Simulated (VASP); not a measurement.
# Te (C2/m) in VASP: single point with r2SCAN

Aim: the single point of Te with r2SCAN.

All numbers are computed with VASP 6.6.1; they aren't measurements. Logs are shortened: lines on timing, memory, paths and dates and some standing lists are left out, and cuts for length are marked.

**1. The cell of the first run**

It takes space group C2/m (No. 12, monoclinic). The conventional cell has a = 7.641 Å, b = 4.296 Å, c = 5.977 Å, α = 90.00°, β = 90.90°, γ = 90.00°. Te (site symmetry m) has 6 Te at 3.03 to 3.47 Å within 4.0 Å. Within 4.1 Å of Te (site symmetry 2/m) lie 6 Te at 3.09 to 3.31 Å.

**2. Single point, r2SCAN**

Contents of POSCAR:

```
Te
1.0
    3.8202894300     -2.1482026000      0.0000000000
    3.8202894300      2.1482026000      0.0000000000
   -0.0942908700      0.0000000000      5.9760906500
Te
3
Direct
    0.6905533900      0.6905533900      0.6611905100
    0.3094466100      0.3094466100      0.3388094900
    0.0000000000      0.0000000000      0.0000000000
```

Contents of INCAR.step1:

```
SYSTEM = Te
ALGO     = Normal         ! electronic algorithm
EDIFF    = 1E-5           ! SCF threshold, eV
ENCUT    = 550            ! plane-wave cutoff, eV
GGA      = PE             ! functional
GGA_COMPAT= .FALSE.      
ISMEAR   = 0              ! smearing method
LASPH    = .TRUE.         ! aspherical terms in the spheres
LCHARG   = .FALSE.        ! write CHGCAR
LREAL    = .FALSE.        ! projectors in reciprocal space
LWAVE    = .TRUE.         ! write WAVECAR
NBANDS   = 16             ! bands
NELM     = 120            ! most SCF steps
PREC     = Accurate       ! precision mode
SIGMA    = 0.1            ! smearing width, eV
```

Contents of INCAR.step2:

```
SYSTEM = Te
ALGO     = Normal         ! electronic algorithm
EDIFF    = 1E-6           ! SCF threshold, eV
ENCUT    = 550            ! plane-wave cutoff, eV
GGA_COMPAT= .FALSE.      
ISIF     = 2              ! what is computed and relaxed
ISMEAR   = 0              ! smearing method
ISTART   = 1            
LASPH    = .TRUE.         ! aspherical terms in the spheres
LCHARG   = .FALSE.        ! write CHGCAR
LMIXTAU  = .TRUE.       
LREAL    = .FALSE.        ! projectors in reciprocal space
LWAVE    = .FALSE.        ! write WAVECAR
METAGGA  = R2SCAN         ! meta-GGA
NBANDS   = 16             ! bands
NELM     = 120            ! most SCF steps
PREC     = Accurate       ! precision mode
SIGMA    = 0.1            ! smearing width, eV
```

Contents of KPOINTS:

```
k-points
0
G
  6 6 4
  0 0 0
```

Potentials or basis: VASP PAW PBE potentials, release 64 (Te).

Launch:

```sh
$ cat potpaw_PBE.64/Te/POTCAR > POTCAR
$ cp INCAR.step1 INCAR
$ mpirun -np 1 vasp_std > vasp.out
$ cp INCAR.step2 INCAR
$ mpirun -np 1 vasp_std > vasp.out
```

OUTCAR:

```text
SYSTEM = Te
   EDIFF = 1E-6
   ENCUT = 550
   ISIF = 2
   ISMEAR = 0
   ISTART = 1
   LASPH = .TRUE.
   LREAL = .FALSE.
   METAGGA = R2SCAN
   NELM = 120
   PREC = Accurate

 ion  position               nearest neighbor table
   1  0.691  0.691  0.661-   2 3.03   2 3.03   3 3.09   3 3.31   3 3.31   2 3.47
   2  0.309  0.309  0.339-   1 3.03   1 3.03   3 3.09   3 3.31   3 3.31   1 3.47
   3  0.000  0.000  0.000-   1 3.09   2 3.09   1 3.31   1 3.31   2 3.31   2 3.31

  LATTYP: Found a base centered monoclinic cell.
 ALAT       =     7.6405788600
 B/A-ratio  =     0.5623140967
 C/A-ratio  =     0.7822489074
 COS(beta)  =    -0.0157760551

  Lattice vectors:

 A1 = (   3.8202894300,  -2.1482026000,   0.0000000000)
 A2 = (   3.8202894300,   2.1482026000,   0.0000000000)
 A3 = (  -0.0942908700,   0.0000000000,   5.9760906500)

Analysis of symmetry for initial positions (statically):
=====================================================================
 Subroutine PRICEL returns:
 Original cell was already a primitive cell.

 Routine SETGRP: Setting up the symmetry group for a
 base centered monoclinic supercell.

 Subroutine GETGRP returns: Found  4 space group operations
 (whereof  4 operations were pure point group operations)
 out of a pool of  4 trial point group operations.

The static configuration has the point symmetry C_2h.

Analysis of symmetry for dynamics (positions and initial velocities):
=====================================================================
 Subroutine PRICEL returns:
 Original cell was already a primitive cell.

 Routine SETGRP: Setting up the symmetry group for a
 base centered monoclinic supercell.

 Subroutine GETGRP returns: Found  4 space group operations
 (whereof  4 operations were pure point group operations)
 out of a pool of  4 trial point group operations.

The dynamic configuration has the point symmetry C_2h.

 Subroutine INISYM returns: Found  4 space group operations
 (whereof  4 operations are pure point group operations),
 and found     1 'primitive' translations

----------------------------------------------------------------------------------------

                                     Primitive cell

  volume of cell :      98.0886

  direct lattice vectors                    reciprocal lattice vectors
     3.820289430 -2.148202600  0.000000000     0.130880136 -0.232752721  0.002065029
     3.820289430  2.148202600  0.000000000     0.130880136  0.232752721  0.002065029
    -0.094290870  0.000000000  5.976090650     0.000000000  0.000000000  0.167333472

  length of vectors
     4.382851325  4.382851325  5.976834465     0.267035023  0.267035023  0.167333472

  position of ions in fractional coordinates (direct lattice)
     0.690553390  0.690553390  0.661190510
     0.309446610  0.309446610  0.338809490
     0.000000000  0.000000000  0.000000000

  ion indices of the primitive-cell ions
   primitive index   ion index
                 1           1
                 2           2
                 3           3

----------------------------------------------------------------------------------------

 KPOINTS: k-points

Automatic generation of k-mesh.
 Grid dimensions read from file:
 generate k-points for:    6    6    4

 Generating k-lattice:

  Cartesian coordinates                     Fractional coordinates (reciprocal lattice)
     0.021813356 -0.038792120  0.000344172     0.166666667  0.000000000  0.000000000
     0.021813356  0.038792120  0.000344172     0.000000000  0.166666667  0.000000000
     0.000000000  0.000000000  0.041833368     0.000000000  0.000000000  0.250000000

  Length of vectors
     0.044505837  0.044505837  0.041833368

  Shift w.r.t. Gamma in fractional coordinates (k-lattice)
     0.000000000  0.000000000  0.000000000

 Subroutine IBZKPT returns following result:
 ===========================================

 Found     47 irreducible k-points:

 Following reciprocal coordinates:
            Coordinates               Weight
  0.000000  0.000000  0.000000      1.000000
  0.166667  0.000000  0.000000      4.000000
  0.333333  0.000000  0.000000      4.000000
  0.500000  0.000000  0.000000      2.000000
  0.166667  0.166667  0.000000      2.000000
  0.333333  0.166667 -0.000000      4.000000
[... 16 lines left out ...]
 -0.333333  0.166667  0.250000      4.000000
 -0.166667  0.166667  0.250000      4.000000
 [... further k-points ...]
   k-points           NKPTS =     47   k-points in BZ     NKDIM =     47   number of bands    NBANDS=     16
   number of dos      NEDOS =    301   number of ions     NIONS =      3
   total plane-waves  NPLWV =  62208
   dimension x,y,z NGX =    36 NGY =   36 NGZ =   48
   dimension x,y,z NGXF=    72 NGYF=   72 NGZF=   96
   ions per type =               3
   NGX,Y,Z   is equivalent  to a cutoff of  13.66, 13.66, 13.35 a.u.
   NGXF,Y,Z  is equivalent  to a cutoff of  27.31, 27.31, 26.70 a.u.
 SYSTEM =  Te
   PREC   = accura    normal or accurate (medium, high low for compatibility)
   ISTART =      1    job   : 0-new  1-cont  2-samecut
   ICHARG =      0    charge: 1-file 2-atom 10-const
   ISPIN  =      1    spin polarized calculation?
   LNONCOLLINEAR =      F non collinear calculations
   LSORBIT =      F    spin-orbit coupling
   LASPH  =      T    aspherical Exc in radial PAW
   ENCUT  =  550.0 eV  40.42 Ry    6.36 a.u.   8.38  8.38 11.43*2*pi/ulx,y,z
   NELM   =    120;   NELMIN=  2; NELMDL=  0     # of ELM steps
   EDIFF  = 0.1E-05   stopping-criterion for ELM
   LREAL  =      F    real-space projection
   EDIFFG = 0.1E-04   stopping-criterion for IOM
   NSW    =      0    number of steps for IOM
   IBRION =     -1    ionic relax: 0-MD 1-quasi-New 2-CG
   NFREE  =      0    steps in history (QN), initial steepest desc. (CG)
   ISIF   =      2    stress and relaxation
   ISYM   =      2    0-nonsym 1-usesym 2-fastsym
   POTIM  = 0.5000    time-step for ionic-motion
   TEBEG  =    0.0;   TEEND  =   0.0 temperature during run
   PSTRESS=    0.0 pullay stress
   NELECT =      18.0000    total number of electrons
   NUPDOWN=      -1.0000    fix difference up-down
   EMIN   =  10.00;   EMAX   =-10.00  energy-range for DOS
   EFERMI =   0.00;   METHOD = LEGACY
   ISMEAR =     0;   SIGMA  =   0.10  broadening in eV -4-tet -1-fermi 0-gaus
   EFERMI_NEDOS =   21; number of points for ismear=-14 and -15
   IALGO  =     38    algorithm
   IMIX   =      4    mixing-type and parameters
     AMIX     =   0.40;   BMIX     =  1.00
     AMIX_MAG =   1.60;   BMIX_MAG =  1.00
  volume/ion in A,a.u.               =      32.70       220.64
  Fermi-wavevector in a.u.,A,eV,Ry     =   0.930307  1.758025 11.775440  0.865470
  Thomas-Fermi vector in A             =   2.056681
   LORBIT       =      0    0 simple, 1 ext, 2 COOP (PROOUT), +10 PAW based schemes
   METAGGA = R2SCAN    functional components
   LHFCALC =     F    Hartree Fock is set to
   AEXX    =    0.0000 exact exchange contribution
   IVDW    =     0    specifies the selected vdW correction
   LEPSILON=     F    determine dielectric tensor
   LRPA    =     F    only Hartree local field effects (RPA)
 non-spin polarized calculation
 Gauss-broadening in eV      SIGMA  =   0.10
  energy-cutoff  :      550.00
  volume of cell :       98.09
 maximum number of plane-waves:      2887
 NGX is ok and might be reduce to    36

 number of electron      18.0000000 magnetization

 Free energy of the ion-electron system (eV)
  ---------------------------------------------------
  ext. energy  EPLUGINS =         0.00000000
  ---------------------------------------------------
  free energy    TOTEN  =       -76.01135160 eV

  energy without entropy =      -76.00813828  energy(sigma->0) =      -76.00974494

 E-fermi :   6.3996     XC(G=0):  -9.7346

 val. band max:        6.3788283994   @ k =   0.5000   0.5000   0.0000
 cond. band min:       6.4490235888   @ k =  -0.1667  -0.1667   0.2500
 fundamental gap:      0.0701951894
 Fermi energy:         6.3996113627

 k-point     1 :       0.0000    0.0000    0.0000
  band No.  band energies     occupation
      1      -7.9445      2.00000
      2      -4.5291      2.00000
      3      -4.3812      2.00000
      4       3.4186      2.00000
      5       3.4206      2.00000
      6       4.0579      2.00000
[... 8 lines left out ...]
     15      12.7815      0.00000
     16      12.8620      0.00000

 k-point     2 :       0.1667    0.0000    0.0000
  band No.  band energies     occupation
      1      -7.7004      2.00000
      2      -4.5184      2.00000
      3      -4.3809      2.00000
      4       1.9258      2.00000
      5       2.6653      2.00000
      6       3.0584      2.00000
[... 8 lines left out ...]
     15      12.7461      0.00000
     16      13.4360      0.00000

 k-point     3 :       0.3333    0.0000    0.0000
  band No.  band energies     occupation
      1      -7.0014      2.00000
      2      -4.9680      2.00000
      3      -4.2228      2.00000
      4       1.1192      2.00000
      5       1.7282      2.00000
      6       2.3279      2.00000
[... 8 lines left out ...]
     15      13.8602      0.00000
     16      14.9464      0.00000

 k-point     4 :       0.5000    0.0000    0.0000
  band No.  band energies     occupation
      1      -6.0895      2.00000
      2      -5.8478      2.00000
      3      -4.1178      2.00000
      4       1.2568      2.00000
      5       1.6360      2.00000
      6       1.9801      2.00000
[... 8 lines left out ...]
     15      15.3374      0.00000
     16      15.9062      0.00000

 k-point     5 :       0.1667    0.1667    0.0000
  band No.  band energies     occupation
      1      -7.7208      2.00000
      2      -4.5661      2.00000
      3      -4.3290      2.00000
      4       1.8875      2.00000
      5       2.8353      2.00000
      6       2.9215      2.00000
[... 8 lines left out ...]
     15      12.9205      0.00000
     16      13.7280      0.00000

 k-point     6 :       0.3333    0.1667   -0.0000
  band No.  band energies     occupation
      1      -7.2710      2.00000
      2      -4.6524      2.00000
      3      -4.3865      2.00000
      4       1.3679      2.00000
      5       1.4763      2.00000
      6       3.2978      2.00000
[... 8 lines left out ...]
     15      13.7408      0.00000
     16      14.7789      0.00000
[... 267 lines left out ...]
 k-point    21 :       0.3333    0.1667    0.2500
  band No.  band energies     occupation
      1      -7.0550      2.00000
      2      -5.5753      2.00000
      3      -3.6615      2.00000
      4       1.3462      2.00000
      5       2.0537      2.00000
      6       2.9738      2.00000
[... 8 lines left out ...]
     15      13.1789      0.00000
     16      14.4085      0.00000

 k-point    22 :       0.5000    0.1667    0.2500
  band No.  band energies     occupation
      1      -6.2028      2.00000
      2      -5.6418      2.00000
      3      -4.2610      2.00000
      4       0.5140      2.00000
      5       1.5120      2.00000
      6       2.5716      2.00000
[... 8 lines left out ...]
     15      14.1692      0.00000
     16      15.1957      0.00000

 k-point    23 :      -0.3333    0.1667    0.2500
  band No.  band energies     occupation
      1      -6.2572      2.00000
      2      -5.2858      2.00000
      3      -4.6416      2.00000
      4       1.1043      2.00000
      5       1.2235      2.00000
      6       2.4984      2.00000
[... 8 lines left out ...]
     15      13.6985      0.00000
     16      14.7940      0.00000

 k-point    24 :      -0.1667    0.1667    0.2500
  band No.  band energies     occupation
      1      -7.0078      2.00000
      2      -5.5244      2.00000
      3      -3.7485      2.00000
      4       1.3650      2.00000
      5       2.0022      2.00000
      6       2.8958      2.00000
[... 8 lines left out ...]
     15      13.0211      0.00000
     16      14.3179      0.00000

 [... further k-points ...]

------------------------ aborting loop because EDIFF is reached ----------------------------------------

  FORCE on cell =-STRESS in cart. coord.  units (eV):
  Direction    XX          YY          ZZ          XY          YZ          ZX
  --------------------------------------------------------------------------------------
  -------------------------------------------------------------------------------------
  Total       -0.0375606      0.2351991     -0.1514288      0.0000000      0.0000000     -0.1702962
  in kB       -0.6135145      3.8417363     -2.4734345      0.0000000      0.0000000     -2.7816146
  external PRESSURE =       0.2515958 kB  Pullay stress =       0.0000000 kB

 VOLUME and BASIS-vectors are now :
 -----------------------------------------------------------------------------
  energy-cutoff  :      550.00
  volume of cell :       98.09
      direct lattice vectors                 reciprocal lattice vectors
     3.820289430 -2.148202600  0.000000000     0.130880136 -0.232752721  0.002065029
     3.820289430  2.148202600  0.000000000     0.130880136  0.232752721  0.002065029
    -0.094290870  0.000000000  5.976090650     0.000000000  0.000000000  0.167333472

 POSITION                                       TOTAL-FORCE (eV/Angst)
 -----------------------------------------------------------------------------------
      5.21388      0.00000      3.95133         0.030774      0.000000     -0.022573
      2.33240      0.00000      2.02476        -0.030774      0.000000      0.022573
      0.00000      0.00000      0.00000        -0.000000      0.000000      0.000000
 -----------------------------------------------------------------------------------
    total drift:                               -0.000000     -0.000000     -0.000000

  FREE ENERGIE OF THE ION-ELECTRON SYSTEM (eV)
  ---------------------------------------------------
  free  energy   TOTEN  =       -76.0113516007 eV

  energy  without entropy=      -76.0081382804  energy(sigma->0) =      -76.00974494
```

Run time: 3.8 min. Hardware: 1 thread of Intel Xeon Platinum 8259CL at 2.50GHz (Skylake/Cascade Lake), shared host; peak memory 0.28 GiB.

What came out:

```
Free energy            : -76.0114 eV
Pressure               : 0.0 GPa
Largest force          : 0.038 eV/Å
Band gap on the k mesh : zero (bands 9 and 10 overlap by 0.38 eV)
```

Forces on the atoms (eV/Å):
```
Te   0.031  0.000 -0.023
Te  -0.031  0.000  0.023
Te   0.000  0.000  0.000
```

Stress tensor (GPa, compression positive):
```
-0.06  0.00 -0.28
 0.00  0.38  0.00
-0.28  0.00 -0.25
```

Caveat: the PAW data sets were made with another functional, which shifts forces and pressure a little; spin-orbit coupling is left out, which moves the levels of the heavy elements.

The gap in the log of VASP goes by the Fermi energy; the results here count the filled bands.